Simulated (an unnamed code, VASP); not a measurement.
**One calculation of Cl, two programs**

INCAR

```
PREC = Accurate
ENCUT = 400
EDIFF = 1E-6
ISMEAR = 0
SIGMA = 0.05
LREAL = F
LASPH = T
NELM = 120
ALGO = Normal
ISIF = 2
LWAVE = F
LCHARG = F
LDIPOL = T
IDIPOL = 3
DIPOL = 0.5 0.5 0.647
GGA = PE
IVDW = 12
NBANDS = 14
GGA_COMPAT = F
NELMDL = -8
```

KPOINTS

```
regular mesh
0
Gamma
  3 3 1
```

Contents of POSCAR:

```
Cl
1.0
    5.6574267962      0.0000000000      0.0000000000
   -2.8287133981      4.8994753256      0.0000000000
    0.0000000000      0.0000000000     23.7740870450
Cl
2
Direct
    0.2183712198      0.8592442694      0.6471122002
    0.2182122696      1.3591388076      0.6471097384
```

Input for the unnamed code:

```yaml
crystal:
  lattice:
    - [5.6574267962, 0.0, 0.0]
    - [-2.8287133981, 4.8994753256, 0.0]
    - [0.0, 0.0, 23.774087045]
  atoms:
    - { symbol: Cl, position: [0.2183712198, 0.8592442694, 0.6471122002] }
    - { symbol: Cl, position: [0.2182122696, 1.3591388076, 0.6471097384] }
basis:
  ecutwfc: 420
kpoints:
  mp_grid: { grid: [3, 3, 1] }
hamiltonian:
  xc: pbe
  dispersion: d3bj
scf:
  occupations: { method: gaussian, width: 0.05 }
output:
  forces: true
  eigenvalues: true
  write_density: true
  volumetric_format: npy
efield:
  axis: 3
  dipole_correction: true
  ramp_width: 0.04
```

Alike in both runs: task single point; functional PBE; dispersion D3(BJ); k mesh 3 × 3 × 1; occupations gaussian, width 0.05 eV; no spin polarisation.

|  | VASP | unnamed code |
| --- | --- | --- |
| version | VASP 6.6.1 | unnamed code |
| potentials or method | VASP PAW PBE potentials, release 64 (Cl) | scalar-relativistic, plane waves, PAW |
| plane-wave cutoff (eV) | 400 | 420 |
| valence electrons in the cell | 14 | 14 |

The unnamed code gave:

```
gap on the k mesh at the Fermi level (eV) : 0.03
```

**Question.** Estimate VASP's values.

**Answer.** gap on the k mesh at the Fermi level (eV): 0.04.

The unnamed code's warnings: structure snapped to symmetry.

The k mesh is coarse, so the values compare programs but aren't converged.

Run times:

|  | unnamed code | VASP |
| --- | --- | --- |
| wall time | 3.7 s | not given |
| run on | 2 threads | 1 core |
| processor | Arm Neoverse V1 | Intel Xeon 8259CL |
| launch command | `dft run input.yaml --threads 2 --pin off --max-ram 5120MiB --backend cpu --events-out ev --progress --plain --runs-dir out` | `mpirun -np 1 vasp_std > vasp.out` |

Each run was timed once on a host shared with other jobs, which can slow it. A time includes anything else that the run computed. The unnamed code was a development build. These times show the scale of the cost.
